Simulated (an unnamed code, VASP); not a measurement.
GaSb in VASP and in the unnamed code

The input INCAR:

```
SYSTEM = GaSb
PREC = Accurate
ENCUT = 520
EDIFF = 1E-6
ISMEAR = -1
SIGMA = 0.05
LREAL = .FALSE.
LASPH = .TRUE.
NELM = 80
ALGO = Normal
ISIF = 2
LWAVE = .FALSE.
LCHARG = .FALSE.
NBANDS = 16
```

The input KPOINTS:

```
Automatic mesh
0
G
  6 6 6
  0 0 0
```

POSCAR

```
GaSb
1.0
    0.0000000000      3.0590000000      3.0590000000
    3.0590000000      0.0000000000      3.0590000000
    3.0590000000      3.0590000000      0.0000000000
Sb Ga
1 1
Direct
    0.7464400000      0.7487670000      0.7510240000
    0.0030720000      0.0033550000     -0.0061300000
```

File input.yaml:

```yaml
crystal:
  lattice:
    - [0.0, 3.059, 3.059]
    - [3.059, 0.0, 3.059]
    - [3.059, 3.059, 0.0]
  atoms:
    - { symbol: Sb, position: [0.74644, 0.748767, 0.751024] }
    - { symbol: Ga, position: [0.003072, 0.003355, -0.00613] }
hamiltonian:
  xc: lda
  pseudopotentials: { kind: paw, core: large }
kpoints:
  mp_grid: { grid: [6, 6, 6] }
scf:
  occupations: { method: fermi_dirac, width: 0.05 }
output:
  forces: true
  stress: true
  eigenvalues: true
  write_density: true
  write_potential: true
  elf: true
  volumetric_format: npy
```

Change from the starting cell: atoms moved at random, drawn with an rms of 0.02 Å.

Alike in both runs: functional LDA; k mesh 6 × 6 × 6; occupations fermi-dirac, width 0.05 eV; no spin polarisation.

|  | VASP | unnamed code |
| --- | --- | --- |
| version | VASP 6.6.1 | unnamed code |
| potentials or method | VASP PAW LDA potentials, release 64 (Sb, Ga_d) | unnamed-code PAW |
| plane-wave cutoff (eV) | 520 | 420 |
| valence electrons in the cell | 18 | 28 |
| task | single point | electron localisation function |

The unnamed code gave:

- gap on the k mesh at the Fermi level (eV): 0.10
- least direct gap on the mesh (eV): 0.10
- pressure (GPa): -1.6
- traceless stress, the component that is largest in VASP (GPa): -0.61
- rms of the force components (eV/Å): 0.146

Q: Which values does VASP return?

A: gap on the k mesh at the Fermi level (eV): 0.10; least direct gap on the mesh (eV): 0.10; pressure (GPa): -1.4; traceless stress, the component that is largest in VASP (GPa): -0.63; rms of the force components (eV/Å): 0.148.

LDA's correlation is that of Perdew and Zunger in VASP and of Perdew and Wang (1992) in the unnamed code. Atom by atom the forces differ by 0.003 eV/Å (rms over components). VASP's potentials hold 18 valence electrons a cell and the unnamed code's 28, so a difference there can come from the potentials and not from the codes.

Neither program's run includes spin-orbit coupling.

Run times:

|  | VASP | unnamed code |
| --- | --- | --- |
| wall time | not given | 15 s |
| run on | 1 core | 1 thread |
| processor | Intel Xeon 8259CL | Arm Neoverse V1 |
| launch command | `mpirun -np 1 vasp_std > vasp.out` | `dft run input.yaml --threads 1 --pin off --max-ram 2560MiB --backend cpu --events-out ev --progress --plain --runs-dir out` |

Each time is that of a single run on a shared host, so it is rough. A run may also have computed things that aren't shown. The unnamed code was a development build.
